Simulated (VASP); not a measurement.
A run of VASP 6.6.1:

INCAR

```
PREC = Accurate
ENCUT = 600
EDIFF = 1E-6
ISMEAR = 0
SIGMA = 0.01
LREAL = False
LASPH = True
NELM = 120
ALGO = Normal
ISIF = 2
LWAVE = False
LCHARG = False
GGA = PS
NBANDS = 25
GGA_COMPAT = False
```

KPOINTS

```
regular mesh
0
Gamma
  5 5 5
```

POSCAR

```
CO2
1.0
   -1.9747270000      1.9747270000      3.0140580000
    1.9747270000     -1.9747270000      3.0140580000
    1.9747270000      1.9747270000     -3.0140580000
C O
2 4
Direct
    0.7500000000      0.2500000000      0.5000000000
    0.0000000000      0.0000000000      0.0000000000
    0.7121679308      0.1250000000      0.0871679308
    0.0378320692      0.6250000000      0.9128320692
    0.3750000000      0.2878320692      0.4128320692
    0.8750000000      0.9621679308      0.5871679308
```

Potentials or basis: VASP PAW PBE potentials, release 64 (C, O).

Run with:

```sh
$ cat potpaw_PBE.64/C/POTCAR potpaw_PBE.64/O/POTCAR > POTCAR
$ mpirun -np 1 vasp_std > vasp.out
```

Hardware: 1 thread of Intel Xeon 8481C, on a shared host.

Problem. How long does it take, and how much memory?

Solution. Wall time 35 s on 1 thread of Intel Xeon 8481C, on a shared host, peak memory 0.19 GiB. Counts: scf iterations 13, k points 18.
